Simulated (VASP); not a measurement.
# Bi8SeS11 (Pm) in VASP: single point with PBE

Aim: the single point of Bi8SeS11 with PBE.

Everything below comes from runs of VASP 6.6.1. Logs are shortened: lines on timing, memory, paths and dates and some standing lists are left out, and cuts for length are marked.

**1. The cell of the first run**

The structure is monoclinic, space group Pm (No. 6). The conventional cell has a = 11.193 Å, b = 3.994 Å, c = 11.345 Å, α = 90.00°, β = 90.00°, γ = 90.00°. Within 3.6 Å of Bi (site symmetry m) lie 7 S at 2.70 to 3.41 Å. Within 3.6 Å of Bi (site symmetry m) lie 6 S at 2.70 to 3.05 Å and 1 Se at 3.32 Å. Within 3.6 Å of Bi (site symmetry m) lie 7 S at 2.69 to 3.34 Å. Bi (site symmetry m) has 6 S at 2.70 to 3.29 Å and 1 Se at 2.87 Å within 3.6 Å. Bi (site symmetry m) has 7 S at 2.63 to 3.29 Å within 3.5 Å. Within 3.5 Å of Bi (site symmetry m) lie 7 S at 2.63 to 3.30 Å. Bi (site symmetry m) has 7 S at 2.63 to 3.35 Å within 3.5 Å. Within 3.5 Å of Bi (site symmetry m) lie 5 S at 2.64 to 3.32 Å and 2 Se at 2.85 Å.

**2. Single point, PBE**

File INCAR:

```
SYSTEM = Bi8SeS11
PREC = Accurate
ENCUT = 520
EDIFF = 1E-6
ISMEAR = -1
SIGMA = 0.02
LREAL = Auto
LASPH = .True.
NELM = 100
ALGO = Normal
ISIF = 2
LWAVE = .False.
LCHARG = .True.
GGA = PE
LVHAR = .True.
NBANDS = 112
KPAR = 4
```

File KPOINTS:

```
regular mesh
0
Gamma
  3 7 3
  0 0 0
```

File POSCAR:

```
Bi8SeS11
1.0
   11.3450000000      0.0000000000      0.0000000000
    0.0000000000      3.9940000000      0.0000000000
    0.0000000000      0.0000000000     11.1930000000
Bi S Se
8 11 1
Direct
    0.4855562043      0.2500000000      0.3239308107
    0.0150620365      0.7500000000      0.8262383039
    0.9887274708      0.2500000000      0.1761873560
    0.5060195086      0.7500000000      0.6706451207
    0.3380247010      0.7500000000      0.0313539924
    0.1614757531      0.2500000000      0.5319766383
    0.8387564358      0.7500000000      0.4687608399
    0.6616258064      0.2500000000      0.9720478899
    0.2829355843      0.2500000000      0.1916058841
    0.2169992604      0.7500000000      0.6922218554
    0.7854652509      0.2500000000      0.3087569872
    0.5481528724      0.7500000000      0.1315335180
    0.9510851970      0.2500000000      0.6303754191
    0.0499168641      0.7500000000      0.3724103970
    0.4513958884      0.2500000000      0.8718889498
    0.3747599591      0.7500000000      0.4417438052
    0.1233160745      0.2500000000      0.9450959956
    0.8799916785      0.7500000000      0.0579276506
    0.6175269497      0.2500000000      0.5539057218
    0.7232065044      0.7500000000      0.8013928642
```

Potentials or basis: VASP PAW PBE potentials, release 64 (Bi_d, S, Se).

Started as:

```bash
$ cat potpaw_PBE.64/Bi_d/POTCAR potpaw_PBE.64/S/POTCAR potpaw_PBE.64/Se/POTCAR > POTCAR
$ mpirun -np 4 vasp_std > vasp.out
```

OUTCAR:

```text
SYSTEM = Bi8SeS11
   PREC = Accurate
   ENCUT = 520
   EDIFF = 1E-6
   ISMEAR = -1
   LREAL = Auto
   LASPH = .True.
   NELM = 100
   ISIF = 2
   GGA = PE

 ion  position               nearest neighbor table
   1  0.486  0.250  0.324-  16 2.70  16 2.70   9 2.73  19 2.98  12 3.02  12 3.02
   2  0.015  0.750  0.826-  17 2.70  17 2.70  10 2.74  18 3.01  13 3.05  13 3.05  20 3.32
   3  0.989  0.250  0.176-  18 2.69  18 2.69  11 2.74  17 3.00  14 3.05  14 3.05   9 3.34
   4  0.506  0.750  0.671-  19 2.70  19 2.70  20 2.87  16 2.96  15 3.07  15 3.07  10 3.29
   5  0.338  0.750  0.031-  12 2.63   9 2.76   9 2.76  15 2.97  15 2.97  17 3.29  17 3.29
   6  0.161  0.250  0.532-  13 2.63  10 2.76  10 2.76  14 2.96  14 2.96  16 3.30  16 3.30
   7  0.839  0.750  0.469-  14 2.63  11 2.75  11 2.75  13 2.98  13 2.98  19 3.35  19 3.35
   8  0.662  0.250  0.972-  15 2.64  20 2.85  20 2.85  12 2.97  12 2.97  18 3.32  18 3.32
   9  0.283  0.250  0.192-   1 2.73   5 2.76   5 2.76   3 3.34
  10  0.217  0.750  0.692-   2 2.74   6 2.76   6 2.76   4 3.29
  11  0.785  0.250  0.309-   3 2.74   7 2.75   7 2.75
  12  0.548  0.750  0.132-   5 2.63   8 2.97   8 2.97   1 3.02   1 3.02
  13  0.951  0.250  0.630-   6 2.63   7 2.98   7 2.98   2 3.05   2 3.05
  14  0.050  0.750  0.372-   7 2.63   6 2.96   6 2.96   3 3.05   3 3.05
  15  0.451  0.250  0.872-   8 2.64   5 2.97   5 2.97   4 3.07   4 3.07
  16  0.375  0.750  0.442-   1 2.70   1 2.70   4 2.96   6 3.30   6 3.30
  17  0.123  0.250  0.945-   2 2.70   2 2.70   3 3.00   5 3.29   5 3.29
  18  0.880  0.750  0.058-   3 2.69   3 2.69   2 3.01   8 3.32   8 3.32
  19  0.618  0.250  0.554-   4 2.70   4 2.70   1 2.98   7 3.35   7 3.35
  20  0.723  0.750  0.801-   8 2.85   8 2.85   4 2.87   2 3.32

  LATTYP: Found a simple orthorhombic cell.
 ALAT       =     3.9940000000
 B/A-ratio  =     2.8024536805
 C/A-ratio  =     2.8405107661

  Lattice vectors:

 A1 = (   0.0000000000,   3.9940000000,   0.0000000000)
 A2 = (   0.0000000000,   0.0000000000,  11.1930000000)
 A3 = (  11.3450000000,   0.0000000000,   0.0000000000)

Analysis of symmetry for initial positions (statically):
=====================================================================
 Subroutine PRICEL returns:
 Original cell was already a primitive cell.

 Routine SETGRP: Setting up the symmetry group for a
 simple orthorhombic supercell.

 Subroutine GETGRP returns: Found  2 space group operations
 (whereof  1 operations were pure point group operations)
 out of a pool of  8 trial point group operations.

The static configuration has the point symmetry C_1 .
 The point group associated with its full space group is C_1h.

Analysis of symmetry for dynamics (positions and initial velocities):
=====================================================================
 Subroutine PRICEL returns:
 Original cell was already a primitive cell.

 Routine SETGRP: Setting up the symmetry group for a
 simple orthorhombic supercell.

 Subroutine GETGRP returns: Found  2 space group operations
 (whereof  1 operations were pure point group operations)
 out of a pool of  8 trial point group operations.

The dynamic configuration has the point symmetry C_1 .
 The point group associated with its full space group is C_1h.

 Subroutine INISYM returns: Found  2 space group operations
 (whereof  1 operations are pure point group operations),
 and found     1 'primitive' translations

----------------------------------------------------------------------------------------

                                     Primitive cell

  volume of cell :     507.1764

  direct lattice vectors                    reciprocal lattice vectors
    11.345000000  0.000000000  0.000000000     0.088144557  0.000000000  0.000000000
     0.000000000  3.994000000  0.000000000     0.000000000  0.250375563  0.000000000
     0.000000000  0.000000000 11.193000000     0.000000000  0.000000000  0.089341553

  length of vectors
    11.345000000  3.994000000 11.193000000     0.088144557  0.250375563  0.089341553

  position of ions in fractional coordinates (direct lattice)
     0.485556204  0.250000000  0.323930811
     0.015062036  0.750000000  0.826238304
     0.988727471  0.250000000  0.176187356
     0.506019509  0.750000000  0.670645121
     0.338024701  0.750000000  0.031353992
     0.161475753  0.250000000  0.531976638
[... 12 lines left out ...]
     0.617526950  0.250000000  0.553905722
     0.723206504  0.750000000  0.801392864

  ion indices of the primitive-cell ions
   primitive index   ion index
                 1           1
                 2           2
                 3           3
                 4           4
                 5           5
                 6           6
[... 12 lines left out ...]
                19          19
                20          20

----------------------------------------------------------------------------------------

 KPOINTS: regular mesh

Automatic generation of k-mesh.
 Grid dimensions read from file:
 generate k-points for:    3    7    3

 Generating k-lattice:

  Cartesian coordinates                     Fractional coordinates (reciprocal lattice)
     0.029381519  0.000000000  0.000000000     0.333333333  0.000000000  0.000000000
     0.000000000  0.035767938  0.000000000     0.000000000  0.142857143  0.000000000
     0.000000000  0.000000000  0.029780518     0.000000000  0.000000000  0.333333333

  Length of vectors
     0.029381519  0.035767938  0.029780518

  Shift w.r.t. Gamma in fractional coordinates (k-lattice)
     0.000000000  0.000000000  0.000000000

 Subroutine IBZKPT returns following result:
 ===========================================

 Found     20 irreducible k-points:

 Following reciprocal coordinates:
            Coordinates               Weight
  0.000000  0.000000  0.000000      1.000000
  0.333333  0.000000  0.000000      2.000000
  0.000000  0.142857  0.000000      2.000000
  0.333333  0.142857  0.000000      4.000000
  0.000000  0.285714  0.000000      2.000000
  0.333333  0.285714  0.000000      4.000000
[... 12 lines left out ...]
  0.333333  0.428571  0.333333      4.000000
 -0.333333 -0.428571  0.333333      4.000000
   k-points           NKPTS =     20   k-points in BZ     NKDIM =     20   number of bands    NBANDS=    112
   number of dos      NEDOS =    301   number of ions     NIONS =     20
   total plane-waves  NPLWV = 211680
   dimension x,y,z NGX =    84 NGY =   30 NGZ =   84
   dimension x,y,z NGXF=   168 NGYF=   60 NGZF=  168
   ions per type =               8  11   1
   NGX,Y,Z   is equivalent  to a cutoff of  12.31, 12.49, 12.48 a.u.
   NGXF,Y,Z  is equivalent  to a cutoff of  24.62, 24.97, 24.95 a.u.
 SYSTEM =  Bi8SeS11
   PREC   = accura    normal or accurate (medium, high low for compatibility)
   ISTART =      0    job   : 0-new  1-cont  2-samecut
   ICHARG =      2    charge: 1-file 2-atom 10-const
   ISPIN  =      1    spin polarized calculation?
   LNONCOLLINEAR =      F non collinear calculations
   LSORBIT =      F    spin-orbit coupling
   LASPH  =      T    aspherical Exc in radial PAW
   ENCUT  =  520.0 eV  38.22 Ry    6.18 a.u.  21.09  7.43 20.81*2*pi/ulx,y,z
   NELM   =    100;   NELMIN=  2; NELMDL= -5     # of ELM steps
   EDIFF  = 0.1E-05   stopping-criterion for ELM
   LREAL  =      T    real-space projection
   EDIFFG = 0.1E-04   stopping-criterion for IOM
   NSW    =      0    number of steps for IOM
   IBRION =     -1    ionic relax: 0-MD 1-quasi-New 2-CG
   NFREE  =      0    steps in history (QN), initial steepest desc. (CG)
   ISIF   =      2    stress and relaxation
   ISYM   =      2    0-nonsym 1-usesym 2-fastsym
   POTIM  = 0.5000    time-step for ionic-motion
   TEBEG  =    0.0;   TEEND  =   0.0 temperature during run
   PSTRESS=    0.0 pullay stress
   NELECT =     192.0000    total number of electrons
   NUPDOWN=      -1.0000    fix difference up-down
   EMIN   =  10.00;   EMAX   =-10.00  energy-range for DOS
   EFERMI =   0.00;   METHOD = LEGACY
   ISMEAR =    -1;   SIGMA  =   0.02  broadening in eV -4-tet -1-fermi 0-gaus
   EFERMI_NEDOS =   21; number of points for ismear=-14 and -15
   IALGO  =     38    algorithm
   IMIX   =      4    mixing-type and parameters
     AMIX     =   0.40;   BMIX     =  1.00
     AMIX_MAG =   1.60;   BMIX_MAG =  1.00
  volume/ion in A,a.u.               =      25.36       171.13
  Fermi-wavevector in a.u.,A,eV,Ry     =   1.184283  2.237971 19.082533  1.402527
  Thomas-Fermi vector in A             =   2.320501
   LORBIT       =      0    0 simple, 1 ext, 2 COOP (PROOUT), +10 PAW based schemes
   GGA     = PE    functional components
   LHFCALC =     F    Hartree Fock is set to
   AEXX    =    0.0000 exact exchange contribution
   IVDW    =     0    specifies the selected vdW correction
   LEPSILON=     F    determine dielectric tensor
   LRPA    =     F    only Hartree local field effects (RPA)
 non-spin polarized calculation
  energy-cutoff  :      520.00
  volume of cell :      507.18
 maximum number of plane-waves:     13698
   NGX = 43   NGY = 15   NGZ = 41

 number of electron     192.0000026 magnetization

 Free energy of the ion-electron system (eV)
  ---------------------------------------------------
  ext. energy  EPLUGINS =         0.00000000
  ---------------------------------------------------
  free energy    TOTEN  =       -86.89253645 eV

  energy without entropy =      -86.89253645  energy(sigma->0) =      -86.89253645

 E-fermi :   5.7233     XC(G=0):  -9.7010

 val. band max:        5.2207760256   @ k =   0.3333   0.0000   0.0000
 cond. band min:       6.4744224523   @ k =   0.0000   0.0000   0.0000
 fundamental gap:      1.2536464267
 Fermi energy:         5.7233049180

 k-point     1 :       0.0000    0.0000    0.0000
  band No.  band energies     occupation
      1     -17.4214      2.00000
      2     -17.4113      2.00000
      3     -17.4060      2.00000
      4     -17.3994      2.00000
      5     -17.3991      2.00000
      6     -17.3970      2.00000
[... 100 lines left out ...]
    107       8.2309      0.00000
    108       8.5046      0.00000
[... 2107 lines left out ...]
    107       8.7488      0.00000
    108       8.8822      0.00000
 [bands above 108 left out]

------------------------ aborting loop because EDIFF is reached ----------------------------------------

  FORCE on cell =-STRESS in cart. coord.  units (eV):
  Direction    XX          YY          ZZ          XY          YZ          ZX
  --------------------------------------------------------------------------------------
  -------------------------------------------------------------------------------------
  Total        4.7808024      4.8629245      3.0514182      0.0000000      0.0000000      0.2093514
  in kB       15.1026206     15.3620456      9.6394720      0.0000000      0.0000000      0.6613441
  external PRESSURE =      13.3680460 kB  Pullay stress =       0.0000000 kB

 VOLUME and BASIS-vectors are now :
 -----------------------------------------------------------------------------
  energy-cutoff  :      520.00
  volume of cell :      507.18
      direct lattice vectors                 reciprocal lattice vectors
    11.345000000  0.000000000  0.000000000     0.088144557  0.000000000  0.000000000
     0.000000000  3.994000000  0.000000000     0.000000000  0.250375563  0.000000000
     0.000000000  0.000000000 11.193000000     0.000000000  0.000000000  0.089341553

 POSITION                                       TOTAL-FORCE (eV/Angst)
 -----------------------------------------------------------------------------------
      5.50864      0.99850      3.62576         0.005705      0.000000     -0.023870
      0.17088      2.99550      9.24809        -0.023539      0.000000     -0.030496
     11.21711      0.99850      1.97207        -0.011668      0.000000     -0.010676
      5.74079      2.99550      7.50653        -0.006780      0.000000     -0.001869
      3.83489      2.99550      0.35095         0.016165      0.000000     -0.000236
      1.83194      0.99850      5.95441        -0.004701      0.000000      0.004289
[... 12 lines left out ...]
      7.00584      0.99850      6.19987        -0.002575      0.000000      0.013131
      8.20478      2.99550      8.96999         0.010874      0.000000      0.003378
 -----------------------------------------------------------------------------------
    total drift:                               -0.034885     -0.000000      0.007392

  FREE ENERGIE OF THE ION-ELECTRON SYSTEM (eV)
  ---------------------------------------------------
  free  energy   TOTEN  =       -86.8925364452 eV

  energy  without entropy=      -86.8925364452  energy(sigma->0) =      -86.89253645
```

Run time: 9.4 min. Hardware: 4 MPI ranks of Intel Xeon Platinum 8259CL at 2.50GHz (Skylake/Cascade Lake), shared host; peak memory 0.95 GiB.

What came out:

```yaml
Free_energy: -86.8925 eV
Pressure: 1.3 GPa
Largest_force: 0.039 eV/Å
Band_gap_on_the_k_mesh: 1.25 eV (least direct gap 1.30 eV)
```

Forces in eV/Å, atoms in the order of the input:
```
Bi   0.006  0.000 -0.024
Bi  -0.024  0.000 -0.030
Bi  -0.012  0.000 -0.011
Bi  -0.007  0.000 -0.002
Bi   0.016  0.000  0.000
Bi  -0.005  0.000  0.004
Bi   0.017  0.000  0.015
Bi  -0.023  0.000 -0.010
S    0.000  0.000  0.003
S    0.004  0.000  0.002
S   -0.004  0.000 -0.003
S   -0.003  0.000  0.011
S    0.008  0.000  0.000
S    0.000  0.000  0.004
S    0.007  0.000  0.005
S    0.004  0.000  0.007
S    0.007  0.000  0.003
S    0.000  0.000  0.008
S   -0.003  0.000  0.013
Se   0.011  0.000  0.003
```

Levels at points of the mesh, in eV from the valence-band top:
| k point | band 93 | band 94 | band 95 | band 96 | band 97 | band 98 | band 99 | band 100 |
| --- | --- | --- | --- | --- | --- | --- | --- | --- |
| (0.00, 0.00, 0.00) | -0.31 | -0.29 | -0.23 | -0.05 | 1.25 | 1.64 | 1.80 | 2.11 |

Caveat: spin-orbit coupling is left out, which moves the levels of the heavy elements.
